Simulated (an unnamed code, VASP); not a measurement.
**HfO3 in VASP and in the unnamed code**

File INCAR:

```
  PREC = Accurate
  ENCUT = 600
  EDIFF = 1E-6
  ISMEAR = 0
  SIGMA = 0.1
  LREAL = False
  LASPH = True
  NELM = 80
  ALGO = Normal
  ISIF = 3
  LWAVE = False
  LCHARG = False
  GGA = PE
  IBRION = 2
  NSW = 100
  EDIFFG = -0.01
```

File KPOINTS:

```
regular mesh
0
Gamma
  20 20 20
```

File POSCAR:

```
HfO3
1.0
   -1.6095266792      1.6095266792      3.5359987859
    1.6095266792     -1.6095266792      3.5359987859
    1.6095266792      1.6095266792     -3.5359987859
Hf O
1 3
Direct
    0.0000000000      0.0000000000      0.0000000000
    0.7500000000      0.2500000000      0.5000000000
    0.2500000000      0.7500000000      0.5000000000
    0.5000000000      0.5000000000      0.0000000000
```

Input for the unnamed code:

```yaml
crystal:
  lattice:
    - [-1.6095266792, 1.6095266792, 3.5359987859]
    - [1.6095266792, -1.6095266792, 3.5359987859]
    - [1.6095266792, 1.6095266792, -3.5359987859]
  atoms:
    - { symbol: Hf, position: [0.0, 0.0, 0.0] }
    - { symbol: O, position: [0.75, 0.25, 0.5] }
    - { symbol: O, position: [0.25, 0.75, 0.5] }
    - { symbol: O, position: [0.5, 0.5, 0.0] }
basis:
  ecutwfc: 420
kpoints:
  mp_grid: { grid: [20, 20, 20] }
hamiltonian:
  xc: pbe
scf:
  occupations: { method: gaussian, width: 0.1 }
output:
  forces: true
  stress: true
  eigenvalues: true
  write_density: true
  write_potential: true
  elf: true
  volumetric_format: npy
relax:
  adjacent_minimum: "off"
  f_tol: 0.01
  max_steps: 80
  cell: { stress_tol: 0.05 }
```

Change from the starting cell: species swapped into the ZnAg3 type (I4/mmm, No. 139).

Alike in both runs: task relaxation of cell and atoms; functional PBE; k mesh 20 × 20 × 20; occupations gaussian, width 0.1 eV; no spin polarisation.

```csv
,VASP,unnamed code
version,VASP 6.6.1,unnamed code
potentials or method,"VASP PAW PBE potentials, release 64 (Hf_pv, O)","scalar-relativistic, plane waves, PAW"
plane-wave cutoff (eV),600,420
valence electrons in the cell,28,44
```

```csv
,VASP,unnamed code,unnamed code less VASP
"gap on the k mesh at the Fermi level, each at its own relaxed structure (eV)",none,none,-
relaxed volume (Å³/atom),9.03,9.16,+0.132
relaxed length of the cell vector where the two differ most in proportion (Å),4.222,4.235,+0.0129
```

A gap of «none» marks a metal or a gap that the smearing closes. VASP's potentials hold 28 valence electrons a cell and the unnamed code's 44, so a difference there can come from the potentials and not from the codes.

Neither program's run includes spin-orbit coupling.

Cost of the runs:

|  | VASP | unnamed code |
| --- | --- | --- |
| wall time | not given | 9.2 min |
| run on | 1 core | 1 thread |
| processor | Intel Xeon 8259CL | AMD EPYC (Zen 3) |
| launch command | `mpirun -np 1 vasp_std > vasp.out` | `dft run input.yaml --threads 1 --pin off --max-ram 2560MiB --backend cpu --events-out ev --progress --plain --runs-dir out` |

Each run was timed once on a shared host, so it is rough. The unnamed code's time covers its whole relaxation, of 8 steps. The unnamed code was a development build. These times show the scale of the cost.
